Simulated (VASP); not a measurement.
Here is a VASP 6.6.1 calculation.

File POSCAR:

```
GeSb4Te7
1.0
    4.2944142763      0.0000000000      0.0000000000
   -2.1472071381      3.7190718576      0.0000000000
    0.0000000000      0.0000000000     24.8068013698
Ge Sb Te
1 4 7
Direct
    0.0000000000      0.0000000000      0.5000000000
    0.6666666667      0.3333333333      0.9195863244
    0.3333333333      0.6666666667      0.3507967188
    0.3333333333      0.6666666667      0.0804136756
    0.6666666667      0.3333333333      0.6492032812
    0.3333333333      0.6666666667      0.8511824615
    0.6666666667      0.3333333333      0.1488175385
    0.0000000000      0.0000000000      0.7173430573
    0.6666666667      0.3333333333      0.4320542111
    0.3333333333      0.6666666667      0.5679457889
    0.0000000000      0.0000000000      0.0000000000
    0.0000000000      0.0000000000      0.2826569427
```

The input INCAR.step1:

```
  PREC = Accurate
  ENCUT = 520
  ISMEAR = 0
  SIGMA = 0.05
  LREAL = False
  LASPH = True
  NELM = 80
  NBANDS = 50
  GGA = PE
  ALGO = Normal
  EDIFF = 1E-4
  LWAVE = True
  LCHARG = False
```

Contents of INCAR.step2:

```
  PREC = Accurate
  ENCUT = 520
  EDIFF = 1E-6
  ISMEAR = 0
  SIGMA = 0.05
  LREAL = False
  LASPH = True
  NELM = 80
  ALGO = Normal
  ISIF = 2
  LWAVE = False
  LCHARG = False
  METAGGA = R2SCAN
  LMIXTAU = True
  NBANDS = 50
  ISTART = 1
```

Contents of KPOINTS:

```
Automatic mesh
0
Gamma
  10 10 2
```

Potentials or basis: VASP PAW PBE potentials, release 64 (Ge_d, Sb, Te).

Launch:

```console
$ cat potpaw_PBE.64/Ge_d/POTCAR potpaw_PBE.64/Sb/POTCAR potpaw_PBE.64/Te/POTCAR > POTCAR
$ cp INCAR.step1 INCAR
$ mpirun -np 1 vasp_std > vasp.out
$ cp INCAR.step2 INCAR
$ mpirun -np 1 vasp_std > vasp.out
```

Problem. What does it give for the pressure?

Solution. -0.1 GPa.

Problem. Predict the band gap on the k mesh.

Solution. 0.60 eV.

Forces in eV/Å, atoms in the order of the input:
```
Ge   0.000  0.000  0.000
Sb   0.000  0.000  0.026
Sb   0.000  0.000  0.024
Sb   0.000  0.000 -0.026
Sb   0.000  0.000 -0.024
Te   0.000  0.000 -0.016
Te   0.000  0.000  0.016
Te   0.000  0.000  0.014
Te   0.000  0.000 -0.013
Te   0.000  0.000  0.013
Te   0.000  0.000  0.000
Te   0.000  0.000 -0.014
```

Caveat: the PAW data sets were made with another functional, which shifts forces and pressure a little; spin-orbit coupling is left out, which moves the levels of the heavy elements. A k mesh can miss the band edges.

Timing: the r2SCAN single point behind this (12 atoms in its input) took 61 min (wall time) on one MPI rank of virtual AMD Turin. The host was shared with other jobs, which can slow a run.
